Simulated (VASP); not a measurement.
**B6Au: relaxation of cell and atoms with PBE**

The system is B6Au.

```xyz
7
Lattice="-2.8410 2.8410 2.8410 2.8410 -2.8410 2.8410 2.8410 2.8410 -2.8410" Properties=species:S:1:pos:R:3 pbc="T T T"
B     2.0672    0.0000    0.0000
B     3.6148    0.0000    0.0000
B     0.0000    2.0672    0.0000
B     0.0000    3.6148    0.0000
B     0.0000    0.0000    2.0672
B     0.0000    0.0000    3.6148
Au    0.0000    0.0000    0.0000
```

The cell was generated, and may not be a known phase.

* Program: VASP 6.6.1
* Task: relaxation of cell and atoms
* Functional: PBE
* Potentials or basis: VASP PAW PBE potentials, release 64 (B, Au)
* Cutoff: 500 eV
* k mesh: 10 × 10 × 10
* Occupations: gaussian, width 0.1 eV
* Spin: no spin polarisation
* Dipole correction: no
* Further INCAR settings: ALGO = Normal; EDIFF = 1e-07; IBRION = 2; EDIFFG = -0.01; NSW = 100; ISIF = 3

```
Relaxed volume                        : 13.04 Å³/atom
Relaxed cell                          : a = 4.912 Å, b = 4.912 Å, c = 4.912 Å, α = 109.47°, β = 109.47°, γ = 109.47°
Space group after relaxing (to 0.1 Å) : Im-3m (No. 229)
Energy gained by relaxing             : 0.1 meV/atom
Ionic steps                           : 5
Pressure after relaxing               : 0.0 GPa
Band gap on the k mesh                : zero (an odd number of electrons rules out a gap without spin polarisation)
```

The path:
```csv
step,energy change (eV),largest force (eV/Å),pressure (GPa),volume (Å³)
1,0.0000,0.0001,-0.67,91.72
2,-0.0006,0.0235,0.42,90.99
3,-0.0010,0.0148,0.00,91.26
4,-0.0009,0.0387,0.01,91.25
5,-0.0010,0.0000,0.01,91.26
```

Final structure:
```xyz
7
Lattice="-2.8362 2.8362 2.8362 2.8362 -2.8362 2.8362 2.8362 2.8362 -2.8362" Properties=species:S:1:pos:R:3 pbc="T T T"
B     2.0635    0.0000    0.0000
B     3.6089    0.0000    0.0000
B     0.0000    2.0635    0.0000
B     0.0000    3.6089    0.0000
B     0.0000    0.0000    2.0635
B     0.0000    0.0000    3.6089
Au    0.0000    0.0000    0.0000
```

Levels at points of the mesh, in eV from the Fermi level:
```
           k point  band 12  band 13  band 14  band 15  band 16  band 17  band 18
(0.00, 0.00, 0.00)    -3.70    -2.40    -2.40    -2.40     2.42     2.42     2.42
(0.50, 0.00, 0.00)    -2.14    -2.11    -0.08     0.08     0.35     0.93     3.20
(0.50, 0.50, 0.50)    -4.90    -0.56    -0.56    -0.56     2.93     2.93     2.93
```

It took 3.8 min on 1 thread of Intel Xeon 8481C, on a shared host, peak memory 0.26 GiB.

Caveat: spin-orbit coupling is left out, which moves the levels of the heavy elements; an odd number of electrons without spin polarisation forces a metal; a magnetic or distorted state may lie lower.
